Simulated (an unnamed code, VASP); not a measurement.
CaSe in VASP and in the unnamed code

POSCAR

```
CaSe
1.0
    0.0000000000      2.8105482325      2.8105482325
    2.8105482325      0.0000000000      2.8105482325
    2.8105482325      2.8105482325      0.0000000000
Ca Se
1 1
Direct
    0.0000000000      0.0000000000      0.0000000000
    0.5000000000      0.5000000000      0.5000000000
```

Contents of INCAR.step1:

```
  PREC = Accurate
  ENCUT = 520
  EDIFF = 1E-5
  ISMEAR = 0
  SIGMA = 0.01
  LREAL = False
  LASPH = True
  NELM = 80
  ALGO = Normal
  ISIF = 2
  LWAVE = True
  GGA = PE
  NBANDS = 15
```

INCAR.step2

```
  PREC = Accurate
  ENCUT = 520
  EDIFF = 1E-7
  ISMEAR = 0
  SIGMA = 0.01
  LREAL = False
  LASPH = True
  NELM = 80
  ALGO = Normal
  ISIF = 2
  LWAVE = False
  LCHARG = True
  GGA = PE
  LHFCALC = True
  HFSCREEN = 0.2079
  PRECFOCK = Normal
  LELF = True
  LVHAR = True
  ISTART = 1
  NBANDS = 15
```

KPOINTS

```
regular mesh
0
Gamma
  6 6 6
```

Input for the unnamed code:

```yaml
crystal:
  lattice:
    - [0.0, 2.8105482325, 2.8105482325]
    - [2.8105482325, 0.0, 2.8105482325]
    - [2.8105482325, 2.8105482325, 0.0]
  atoms:
    - { symbol: Ca, position: [0.0, 0.0, 0.0] }
    - { symbol: Se, position: [0.5, 0.5, 0.5] }
kpoints:
  mp_grid: { grid: [6, 6, 6] }
  band_path:
    path:
      - [0.0, 0.0, 0.0]
      - [0.5, 0.0, 0.5]
      - [0.625, 0.25, 0.625]
      - [0.375, 0.375, 0.75]
      - [0.5, 0.5, 0.5]
      - [0.5, 0.25, 0.75]
      - [0.0, 0.5, 0.5]
    npoints: 1
hamiltonian:
  xc: hse06
scf:
  occupations: { method: fixed }
  n_extra_bands: 4
output:
  forces: true
  stress: true
  eigenvalues: true
  write_density: true
  write_potential: true
  elf: true
  volumetric_format: npy
```

Change from the starting cell: hydrostatic strain -5.3%.

Alike in both runs: task single point; functional HSE06; k mesh 6 × 6 × 6; no spin polarisation.

```csv
,VASP,unnamed code
version,VASP 6.6.1,unnamed code
potentials or method,"VASP PAW PBE potentials, release 64 (Ca_sv, Se)","plane waves, PAW"
plane-wave cutoff (eV),520,420
occupations,"gaussian, width 0.01 eV",fixed
valence electrons in the cell,16,26
```

|  | VASP | unnamed code | unnamed code less VASP |
| --- | --- | --- | --- |
| gap on the k mesh at the Fermi level (eV) | 2.49 | 2.49 | -0.005 |
| pressure (GPa) | 12.1 | 11.9 | -0.18 |

VASP's potentials hold 16 valence electrons a cell and the unnamed code's 26, so a difference there can come from the potentials and not from the codes. The unnamed code's warnings: stress exchange threshold loose, stress scf threshold loose.

How long it took:

- unnamed code: 24 s of wall time on 4 threads of an Arm Neoverse V2, started by `dft run input.yaml --threads 4 --pin off --max-ram 5529MiB --backend cpu --events-out ev --progress --plain --runs-dir out`.

Each time is that of a single run on a shared host, so it is rough. A run may also have computed things that aren't shown. The unnamed code was a development build. These times show the scale of the cost.
